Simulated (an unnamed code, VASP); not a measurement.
# One calculation of Hg, two programs

```
CELL_PARAMETERS angstrom
3.39727 0.00000 0.00000
-1.69864 2.94213 0.00000
0.00000 0.00000 5.14687
ATOMIC_POSITIONS crystal
Hg 0.66667 0.33333 0.75000
Hg 0.33333 0.66667 0.25000
```

Alike in both runs: task single point; functional PBE; dispersion D3(BJ); k mesh 18 × 18 × 10; occupations gaussian, width 0.15 eV; no spin polarisation.

|  | VASP | unnamed code |
| --- | --- | --- |
| version | VASP 6.6.1 | unnamed code |
| potentials or method | VASP PAW PBE potentials, release 64 (Hg) | scalar-relativistic, plane waves, PAW |
| plane-wave cutoff (eV) | 520 | 420 |
| valence electrons in the cell | 24 | 40 |

The unnamed code gave:

| Quantity | Value |
| --- | --- |
| gap on the k mesh at the Fermi level (eV) | none |
| pressure (GPa) | 0.0 |
| traceless stress, the component that is largest in VASP (GPa) | 0.27 |

Problem. What did VASP give for the same quantities?

Solution. gap on the k mesh at the Fermi level (eV): none; pressure (GPa): 0.2; traceless stress, the component that is largest in VASP (GPa): 0.32.

A gap of «none» marks a metal or a gap that the smearing closes. VASP's potentials hold 24 valence electrons a cell and the unnamed code's 40, so a difference there can come from the potentials and not from the codes.

Neither program's run includes spin-orbit coupling.

How long it took:

|  | VASP | unnamed code |
| --- | --- | --- |
| wall time | not given | 9.4 s |
| run on | 1 core | 1 thread |
| processor | Intel Xeon 6975P-C (Granite Rapids) | Arm Neoverse V1 |
| launch command | `mpirun -np 1 vasp_std > vasp.out` | `dft run input.yaml --threads 1 --pin off --max-ram 2048MiB --backend cpu --events-out ev --progress --plain --runs-dir out` |

Each time is that of a single run on a shared host, so it is rough. A run may also have computed things that aren't shown. The unnamed code was a development build.
